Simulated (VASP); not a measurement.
# Mg6NO6 in VASP: further runs

The runs below take Mg6NO6 through single point, with PBE.

Everything below comes from runs of VASP 6.6.1. Logs are shortened: lines on timing, memory, paths and dates and some standing lists are left out, and cuts for length are marked.

## (1) The cell of the first run

The cell holds a slab with vacuum, 26 atoms: a = 6.017 Å, b = 6.017 Å, c = 20.880 Å, α = 90.00°, β = 90.00°, γ = 90.00°.

## (2) Single point, PBE

Input file INCAR:

```
PREC = Accurate
ENCUT = 520
EDIFF = 1E-6
ISMEAR = 0
SIGMA = 0.05
LREAL = Auto
LASPH = T
NELM = 100
ALGO = Normal
ISIF = 2
LWAVE = F
LCHARG = T
LDIPOL = T
IDIPOL = 3
DIPOL = 0.5 0.5 0.318
GGA = PE
LVHAR = T
LVACPOTAV = T
NBANDS = 72
KPAR = 4
```

Input file KPOINTS:

```
regular mesh
0
Gamma
  5 5 1
```

Input file POSCAR:

```
Mg6NO6
1.0
    6.0171792582      0.0000000000      0.0000000000
    0.0000000000      6.0171792582      0.0000000000
    0.0000000000      0.0000000000     20.8799623436
Mg O N
12 12 2
Direct
    0.2500000000      0.2500000000      0.1915712267
    0.2500000000      0.7500000000      0.1915712267
    0.7500000000      0.2500000000      0.1915712267
    0.7500000000      0.7500000000      0.1915712267
    0.0000000000      0.0000000000      0.2936999204
    0.0000000000      0.5000000000      0.2936999204
    0.5000000000      0.0000000000      0.2936999204
    0.5000000000      0.5000000000      0.2936999204
    0.2500000000      0.2500000000      0.3942063725
    0.2500000000      0.7500000000      0.3942063725
    0.7500000000      0.2500000000      0.3942063725
    0.7500000000      0.7500000000      0.3942063725
    0.0000000000      0.0000000000      0.1915712267
    0.0000000000      0.5000000000      0.1915712267
    0.5000000000      0.0000000000      0.1915712267
    0.5000000000      0.5000000000      0.1915712267
    0.2500000000      0.2500000000      0.2932336620
    0.2500000000      0.7500000000      0.2932336620
    0.7500000000      0.2500000000      0.2932336620
    0.7500000000      0.7500000000      0.2932336620
    0.0000000000      0.0000000000      0.3965506358
    0.0000000000      0.5000000000      0.3965506358
    0.5000000000      0.0000000000      0.3965506358
    0.5000000000      0.5000000000      0.3965506358
    0.0625000000      0.1250000000      0.5892462861
    0.0625000000      0.1250000000      0.6420319355
```

Potentials or basis: VASP PAW PBE potentials, release 64 (Mg, O, N).

The run is started by

```console
cat potpaw_PBE.64/Mg/POTCAR potpaw_PBE.64/O/POTCAR potpaw_PBE.64/N/POTCAR > POTCAR
mpirun -np 4 vasp_std > vasp.out
```

OUTCAR:

```text
PREC = Accurate
   ENCUT = 520
   EDIFF = 1E-6
   ISMEAR = 0
   LREAL = Auto
   LASPH = T
   NELM = 100
   ISIF = 2
   GGA = PE

 ion  position               nearest neighbor table
   1  0.250  0.250  0.192-  17 2.12  14 2.13  15 2.13  16 2.13  13 2.13   3 3.01   2 3.01   2 3.01
                             3 3.01   8 3.01   5 3.01   6 3.01   7 3.01
   2  0.250  0.750  0.192-  18 2.12  14 2.13  15 2.13  16 2.13  13 2.13   4 3.01   1 3.01   1 3.01
                             4 3.01   8 3.01   5 3.01   6 3.01   7 3.01
   3  0.750  0.250  0.192-  19 2.12  14 2.13  15 2.13  16 2.13  13 2.13   4 3.01   1 3.01   4 3.01
                             1 3.01   8 3.01   5 3.01   6 3.01   7 3.01
   4  0.750  0.750  0.192-  20 2.12  14 2.13  15 2.13  16 2.13  13 2.13   3 3.01   2 3.01   3 3.01
                             2 3.01   8 3.01   5 3.01   6 3.01   7 3.01
   5  0.000  0.000  0.294-  17 2.13  18 2.13  19 2.13  20 2.13  13 2.13  21 2.15  11 2.99  12 2.99
                             9 2.99  10 2.99   6 3.01   7 3.01   6 3.01   7 3.01   3 3.01   4 3.01
   6  0.000  0.500  0.294-  17 2.13  18 2.13  19 2.13  20 2.13  14 2.13  22 2.15  11 2.99  12 2.99
                             9 2.99  10 2.99   5 3.01   8 3.01   5 3.01   8 3.01   3 3.01   4 3.01
   7  0.500  0.000  0.294-  17 2.13  18 2.13  19 2.13  20 2.13  15 2.13  23 2.15  11 2.99  12 2.99
                             9 2.99  10 2.99   5 3.01   8 3.01   8 3.01   5 3.01   3 3.01   4 3.01
   8  0.500  0.500  0.294-  17 2.13  18 2.13  19 2.13  20 2.13  16 2.13  24 2.15  11 2.99  12 2.99
                             9 2.99  10 2.99   6 3.01   7 3.01   7 3.01   6 3.01   3 3.01   4 3.01
   9  0.250  0.250  0.394-  17 2.11  21 2.13  22 2.13  23 2.13  24 2.13   6 2.99   7 2.99   8 2.99
[... 4 lines left out ...]
                             5 2.99  12 3.01   9 3.01  12 3.01   9 3.01
  12  0.750  0.750  0.394-  20 2.11  21 2.13  22 2.13  23 2.13  24 2.13   6 2.99   7 2.99   8 2.99
                             5 2.99  11 3.01  10 3.01  11 3.01  10 3.01
  13  0.000  0.000  0.192-   1 2.13   2 2.13   3 2.13   4 2.13   5 2.13
  14  0.000  0.500  0.192-   1 2.13   2 2.13   3 2.13   4 2.13   6 2.13
  15  0.500  0.000  0.192-   1 2.13   2 2.13   3 2.13   4 2.13   7 2.13
  16  0.500  0.500  0.192-   1 2.13   2 2.13   3 2.13   4 2.13   8 2.13
  17  0.250  0.250  0.293-   9 2.11   1 2.12   6 2.13   7 2.13   8 2.13   5 2.13
  18  0.250  0.750  0.293-  10 2.11   2 2.12   6 2.13   7 2.13   8 2.13   5 2.13
  19  0.750  0.250  0.293-  11 2.11   3 2.12   6 2.13   7 2.13   8 2.13   5 2.13
  20  0.750  0.750  0.293-  12 2.11   4 2.12   6 2.13   7 2.13   8 2.13   5 2.13
  21  0.000  0.000  0.397-   9 2.13  10 2.13  11 2.13  12 2.13   5 2.15
  22  0.000  0.500  0.397-   9 2.13  10 2.13  11 2.13  12 2.13   6 2.15
  23  0.500  0.000  0.397-   9 2.13  10 2.13  11 2.13  12 2.13   7 2.15
  24  0.500  0.500  0.397-   9 2.13  10 2.13  11 2.13  12 2.13   8 2.15
  25  0.062  0.125  0.589-  26 1.10
  26  0.062  0.125  0.642-  25 1.10

  LATTYP: Found a simple tetragonal cell.
 ALAT       =     6.0171792582
 C/A-ratio  =     3.4700582196

  Lattice vectors:

 A1 = (   6.0171792582,   0.0000000000,   0.0000000000)
 A2 = (   0.0000000000,   6.0171792582,   0.0000000000)
 A3 = (   0.0000000000,   0.0000000000,  20.8799623436)

Analysis of symmetry for initial positions (statically):
=====================================================================
 Subroutine PRICEL returns:
 Original cell was already a primitive cell.

 Routine SETGRP: Setting up the symmetry group for a
 simple tetragonal supercell.

 Subroutine GETGRP returns: Found  1 space group operations
 (whereof  1 operations were pure point group operations)
 out of a pool of 16 trial point group operations.

The static configuration has the point symmetry C_1 .

Analysis of symmetry for dynamics (positions and initial velocities):
=====================================================================
 Subroutine PRICEL returns:
 Original cell was already a primitive cell.

 Routine SETGRP: Setting up the symmetry group for a
 simple tetragonal supercell.

 Subroutine GETGRP returns: Found  1 space group operations
 (whereof  1 operations were pure point group operations)
 out of a pool of 16 trial point group operations.

The dynamic configuration has the point symmetry C_1 .

 Subroutine INISYM returns: Found  1 space group operations
 (whereof  1 operations are pure point group operations),
 and found     1 'primitive' translations

----------------------------------------------------------------------------------------

                                     Primitive cell

  volume of cell :     755.9892
[... 85 lines left out ...]
     0.000000000  0.000000000  0.000000000

 Subroutine IBZKPT returns following result:
 ===========================================

 Found     13 irreducible k-points:

 Following reciprocal coordinates:
            Coordinates               Weight
  0.000000  0.000000  0.000000      1.000000
  0.200000  0.000000  0.000000      2.000000
  0.000000  0.200000  0.000000      2.000000
  0.400000  0.000000  0.000000      2.000000
  0.000000  0.400000  0.000000      2.000000
  0.200000  0.200000  0.000000      2.000000
 -0.200000  0.200000  0.000000      2.000000
  0.400000  0.200000  0.000000      2.000000
 -0.200000  0.400000  0.000000      2.000000
 -0.400000  0.200000  0.000000      2.000000
  0.200000  0.400000  0.000000      2.000000
  0.400000  0.400000  0.000000      2.000000
 -0.400000  0.400000  0.000000      2.000000
   k-points           NKPTS =     13   k-points in BZ     NKDIM =     13   number of bands    NBANDS=     72
   number of dos      NEDOS =    301   number of ions     NIONS =     26
   total plane-waves  NPLWV = 368640
   dimension x,y,z NGX =    48 NGY =   48 NGZ =  160
   dimension x,y,z NGXF=    96 NGYF=   96 NGZF=  320
   ions per type =              12  12   2
   NGX,Y,Z   is equivalent  to a cutoff of  13.26, 13.26, 12.74 a.u.
   NGXF,Y,Z  is equivalent  to a cutoff of  26.52, 26.52, 25.48 a.u.
 SYSTEM =  unknown system
   PREC   = accura    normal or accurate (medium, high low for compatibility)
   ISTART =      0    job   : 0-new  1-cont  2-samecut
   ICHARG =      2    charge: 1-file 2-atom 10-const
   ISPIN  =      1    spin polarized calculation?
   LNONCOLLINEAR =      F non collinear calculations
   LSORBIT =      F    spin-orbit coupling
   LASPH  =      T    aspherical Exc in radial PAW
   ENCUT  =  520.0 eV  38.22 Ry    6.18 a.u.  11.19 11.19 38.82*2*pi/ulx,y,z
   NELM   =    100;   NELMIN=  2; NELMDL= -5     # of ELM steps
   EDIFF  = 0.1E-05   stopping-criterion for ELM
   LREAL  =      T    real-space projection
   EDIFFG = 0.1E-04   stopping-criterion for IOM
   NSW    =      0    number of steps for IOM
   IBRION =     -1    ionic relax: 0-MD 1-quasi-New 2-CG
   NFREE  =      0    steps in history (QN), initial steepest desc. (CG)
   ISIF   =      2    stress and relaxation
   ISYM   =      2    0-nonsym 1-usesym 2-fastsym
   POTIM  = 0.5000    time-step for ionic-motion
   TEBEG  =    0.0;   TEEND  =   0.0 temperature during run
   PSTRESS=    0.0 pullay stress
   NELECT =     106.0000    total number of electrons
   NUPDOWN=      -1.0000    fix difference up-down
   EMIN   =  10.00;   EMAX   =-10.00  energy-range for DOS
   EFERMI =   0.00;   METHOD = LEGACY
   ISMEAR =     0;   SIGMA  =   0.05  broadening in eV -4-tet -1-fermi 0-gaus
   EFERMI_NEDOS =   21; number of points for ismear=-14 and -15
   IALGO  =     38    algorithm
   IMIX   =      4    mixing-type and parameters
     AMIX     =   0.40;   BMIX     =  1.00
     AMIX_MAG =   1.60;   BMIX_MAG =  1.00
  volume/ion in A,a.u.               =      29.08       196.22
  Fermi-wavevector in a.u.,A,eV,Ry     =   0.850495  1.607202  9.841654  0.723341
  Thomas-Fermi vector in A             =   1.966481
   LORBIT       =      0    0 simple, 1 ext, 2 COOP (PROOUT), +10 PAW based schemes
   GGA     = PE    functional components
   LHFCALC =     F    Hartree Fock is set to
   AEXX    =    0.0000 exact exchange contribution
   IVDW    =     0    specifies the selected vdW correction
   LEPSILON=     F    determine dielectric tensor
   LRPA    =     F    only Hartree local field effects (RPA)
 non-spin polarized calculation
 Gauss-broadening in eV      SIGMA  =   0.05
  energy-cutoff  :      520.00
  volume of cell :      755.99
 maximum number of plane-waves:     20372
 NGX is ok and might be reduce to    48

 dipolmoment           0.000000      0.000000     -0.008942 electrons x Angstroem

 number of electron     106.0000010 magnetization

 dipolmoment           0.000000      0.000000      0.079894 electrons x Angstroem

 Free energy of the ion-electron system (eV)
  ---------------------------------------------------
  ext. energy  EPLUGINS =         0.00000000
  ---------------------------------------------------
  free energy    TOTEN  =      -155.45439550 eV

  energy without entropy =     -155.45439550  energy(sigma->0) =     -155.45439550

 E-fermi :  -2.0684     XC(G=0):  -4.6051

 val. band max:       -2.3716877547   @ k =   0.0000   0.0000   0.0000
 cond. band min:       0.7123620802   @ k =   0.4000   0.0000   0.0000
 fundamental gap:      3.0840498349
 Fermi energy:        -2.0684135900

 k-point     1 :       0.0000    0.0000    0.0000
  band No.  band energies     occupation
      1     -25.5920      2.00000
      2     -19.1018      2.00000
      3     -18.3414      2.00000
      4     -18.2863      2.00000
      5     -18.2862      2.00000
      6     -17.9831      2.00000
[... 873 lines left out ...]
     64       4.1315      0.00000
     65       4.3930      0.00000
 [bands above 65 left out]

------------------------ aborting loop because EDIFF is reached ----------------------------------------

  FORCE on cell =-STRESS in cart. coord.  units (eV):
  Direction    XX          YY          ZZ          XY          YZ          ZX
  --------------------------------------------------------------------------------------
  -------------------------------------------------------------------------------------
  Total      -16.2531221    -16.2409126      1.0670879      0.0002976      0.0203465      0.0142579
  in kB      -34.4454426    -34.4195669      2.2614925      0.0006307      0.0431206      0.0302169
  external PRESSURE =     -22.2011723 kB  Pullay stress =       0.0000000 kB

 VOLUME and BASIS-vectors are now :
 -----------------------------------------------------------------------------
  energy-cutoff  :      520.00
  volume of cell :      755.99
      direct lattice vectors                 reciprocal lattice vectors
     6.017179258  0.000000000  0.000000000     0.166190827  0.000000000  0.000000000
     0.000000000  6.017179258  0.000000000     0.000000000  0.166190827  0.000000000
     0.000000000  0.000000000 20.879962344     0.000000000  0.000000000  0.047892807

 POSITION                                       TOTAL-FORCE (eV/Angst)
 -----------------------------------------------------------------------------------
      1.50429      1.50429      4.00000         0.000218      0.000103      0.452502
      1.50429      4.51288      4.00000         0.000070     -0.000028      0.452822
      4.51288      1.50429      4.00000        -0.000147      0.000059      0.452667
      4.51288      4.51288      4.00000        -0.000117     -0.000059      0.453009
      0.00000      0.00000      6.13244        -0.000538     -0.001030     -0.014325
      0.00000      3.00859      6.13244        -0.000269      0.000751     -0.021792
[... 18 lines left out ...]
      0.37607      0.75215     12.30344         0.006948      0.009898     -1.749940
      0.37607      0.75215     13.40560        -0.002853     -0.004057      1.748795
 -----------------------------------------------------------------------------------
    total drift:                                0.000015     -0.000100      0.031950

  FREE ENERGIE OF THE ION-ELECTRON SYSTEM (eV)
  ---------------------------------------------------
  free  energy   TOTEN  =      -155.4543954957 eV

  energy  without entropy=     -155.4543954957  energy(sigma->0) =     -155.45439550

 vacuum level on the upper side and lower side of the slab         2.883         2.484
```

Wall time 10 min (4 MPI ranks of Intel Xeon Platinum 8488C (Sapphire Rapids), shared host); peak memory 1 GiB.

Results:

```
Free energy            : -155.4544 eV
Largest force          : 1.750 eV/Å
Band gap on the k mesh : 3.08 eV (least direct gap 3.13 eV)
```

Forces in eV/Å, atoms in the order of the input:
```
Mg   0.000  0.000  0.453
Mg   0.000  0.000  0.453
Mg   0.000  0.000  0.453
Mg   0.000  0.000  0.453
Mg  -0.001 -0.001 -0.014
Mg   0.000  0.001 -0.022
Mg   0.000  0.000 -0.023
Mg   0.000  0.000 -0.026
Mg  -0.015 -0.011 -0.025
Mg  -0.011  0.010 -0.046
Mg   0.014 -0.009 -0.039
Mg   0.010  0.008 -0.051
O    0.000  0.000 -0.424
O    0.000  0.000 -0.424
O    0.000  0.000 -0.424
O    0.000  0.000 -0.424
O    0.002  0.002  0.030
O    0.003 -0.002  0.029
O   -0.002  0.002  0.029
O   -0.003 -0.002  0.028
O   -0.004 -0.008 -0.019
O   -0.001  0.005  0.007
O    0.002 -0.002  0.010
O    0.001  0.001  0.015
N    0.007  0.010 -1.750
N   -0.003 -0.004  1.749
```

Caveat: the standard files for N, O and F lose accuracy on very short bonds.

## (3) Single point, PBE

Input file INCAR:

```
SYSTEM = Mg6NO6
PREC = Accurate
ENCUT = 520
EDIFF = 1E-6
ISMEAR = 0
SIGMA = 0.05
LREAL = Auto
LASPH = .True.
NELM = 80
ALGO = Normal
ISIF = 2
LWAVE = .False.
LCHARG = .False.
LDIPOL = .True.
IDIPOL = 3
DIPOL = 0.5 0.5 0.317
GGA = PE
NBANDS = 72
KPAR = 4
```

Input file KPOINTS:

```
Automatic mesh
0
Gamma
  5 5 1
  0 0 0
```

POSCAR, as its differences from that of step 2:

```diff
@@ -32,3 +32,3 @@
     0.5000000000      0.5000000000      0.3965506358
-    0.0625000000      0.1250000000      0.5892462861
-    0.0625000000      0.1250000000      0.6420319355
+    0.1250000000      0.1875000000      0.5675099793
+    0.1250000000      0.1875000000      0.6202960645
```

Potentials or basis: VASP PAW PBE potentials, release 64 (Mg, O, N).

The run is started by

```console
cat potpaw_PBE.64/Mg/POTCAR potpaw_PBE.64/O/POTCAR potpaw_PBE.64/N/POTCAR > POTCAR
mpirun -np 4 vasp_std > vasp.out
```

Run time: 7.9 min. Hardware: 4 MPI ranks of Intel Xeon Platinum 8488C (Sapphire Rapids), shared host; peak memory 1 GiB.

The run converged. Its results:

```
Free energy            : -155.4607 eV
Largest force          : 1.750 eV/Å
Band gap on the k mesh : 3.05 eV (least direct gap 3.10 eV)
```

Forces in eV/Å, atoms in the order of the input:
```
Mg   0.000  0.000  0.452
Mg   0.000  0.000  0.453
Mg   0.000  0.000  0.453
Mg   0.000  0.000  0.453
Mg  -0.002 -0.002 -0.013
Mg  -0.001  0.002 -0.021
Mg   0.001 -0.001 -0.025
Mg   0.001  0.001 -0.028
Mg  -0.023 -0.012  0.007
Mg  -0.013  0.008 -0.054
Mg   0.017 -0.007 -0.049
Mg   0.013  0.007 -0.063
O    0.000  0.000 -0.424
O    0.000  0.000 -0.424
O    0.000  0.000 -0.424
O    0.000  0.000 -0.424
O    0.003  0.002  0.031
O    0.004 -0.002  0.030
O   -0.003  0.002  0.030
O   -0.004 -0.003  0.027
O   -0.013 -0.018 -0.023
O   -0.006  0.011  0.003
O    0.006 -0.004  0.014
O    0.003  0.003  0.019
N    0.028  0.020 -1.750
N   -0.011 -0.008  1.747
```

Levels at points of the mesh, in eV from the valence-band top:
```csv
k point,band 51,band 52,band 53,band 54,band 55,band 56
"(0.00, 0.00, 0.00)",-0.20,0.00,0.00,3.12,3.13,3.24
```

Caveat: the standard files for N, O and F lose accuracy on very short bonds.

## (4) Single point, PBE

Input file INCAR:

```
SYSTEM = Mg6NO6
PREC = Accurate ; ENCUT = 520
EDIFF = 1E-6 ; ISMEAR = 0
SIGMA = 0.05 ; LREAL = Auto
LASPH = .TRUE. ; NELM = 80
ALGO = Normal ; ISIF = 2
LWAVE = .FALSE. ; LCHARG = .FALSE.
LDIPOL = .TRUE. ; IDIPOL = 3
DIPOL = 0.5 0.5 0.317 ; GGA = PE
NBANDS = 72 ; KPAR = 4
```

Input file KPOINTS:

```
Automatic mesh
0
G
  5 5 1
  0 0 0
```

POSCAR, as its differences from that of step 3:

```diff
@@ -32,3 +32,3 @@
     0.5000000000      0.5000000000      0.3965506358
-    0.1250000000      0.1875000000      0.5675099793
-    0.1250000000      0.1875000000      0.6202960645
+    0.0625000000      0.1875000000      0.5783375720
+    0.0625000000      0.1875000000      0.6311235073
```

The run is started by

```console
cat potpaw_PBE.64/Mg/POTCAR potpaw_PBE.64/O/POTCAR potpaw_PBE.64/N/POTCAR > POTCAR
mpirun -np 4 vasp_std > vasp.out
```

Run time: 9.5 min. Hardware: 4 MPI ranks of Intel Xeon Platinum 8488C (Sapphire Rapids), shared host; peak memory 1 GiB.

The run converged. Its results:

```yaml
Free_energy: -155.4566 eV
Largest_force: 1.749 eV/Å
Band_gap_on_the_k_mesh: 3.07 eV (least direct gap 3.12 eV)
```

Forces in eV/Å, atoms in the order of the input:
```
Mg   0.000  0.000  0.452
Mg   0.000  0.000  0.453
Mg   0.000  0.000  0.453
Mg   0.000  0.000  0.453
Mg  -0.001 -0.002 -0.014
Mg   0.000  0.001 -0.020
Mg   0.000 -0.001 -0.025
Mg   0.000  0.001 -0.027
Mg  -0.021 -0.008 -0.016
Mg  -0.013  0.006 -0.052
Mg   0.018 -0.006 -0.038
Mg   0.013  0.006 -0.056
O    0.000  0.000 -0.424
O    0.000  0.000 -0.424
O    0.000  0.000 -0.424
O    0.000  0.000 -0.424
O    0.003  0.001  0.030
O    0.004 -0.002  0.029
O   -0.003  0.002  0.030
O   -0.004 -0.002  0.028
O   -0.005 -0.013 -0.019
O   -0.003  0.009  0.001
O    0.002 -0.002  0.014
O    0.001  0.002  0.017
N    0.012  0.012 -1.749
N   -0.005 -0.005  1.748
```

Levels at points of the mesh, in eV from the valence-band top:
| k point | band 49 | band 50 | band 51 | band 52 | band 53 | band 54 | band 55 | band 56 | band 57 | band 58 |
| --- | --- | --- | --- | --- | --- | --- | --- | --- | --- | --- |
| (0.00, 0.00, 0.00) | -0.37 | -0.20 | -0.20 | 0.00 | 0.00 | 3.13 | 3.15 | 3.24 | 3.88 | 4.72 |

Caveat: the standard files for N, O and F lose accuracy on very short bonds.

## (5) Summary

| cell | gap on the mesh (eV) | largest force (eV/Å) |
| --- | --- | --- |
| as given, atomic positions A | 3.08 | 1.75 |
| as given, atomic positions B | 3.05 | 1.75 |
| as given, atomic positions C | 3.07 | 1.75 |

Alike in all rows: task single point; level PBE; potentials or basis VASP PAW PBE potentials, release 64 (Mg, O, N); no spin polarisation; k mesh 5 × 5 × 1; cutoff (eV) 520; smearing gaussian 0.05 eV.

Caveats: the standard files for N, O and F lose accuracy on very short bonds.

Absolute energies hang on the potentials; compare differences alone.
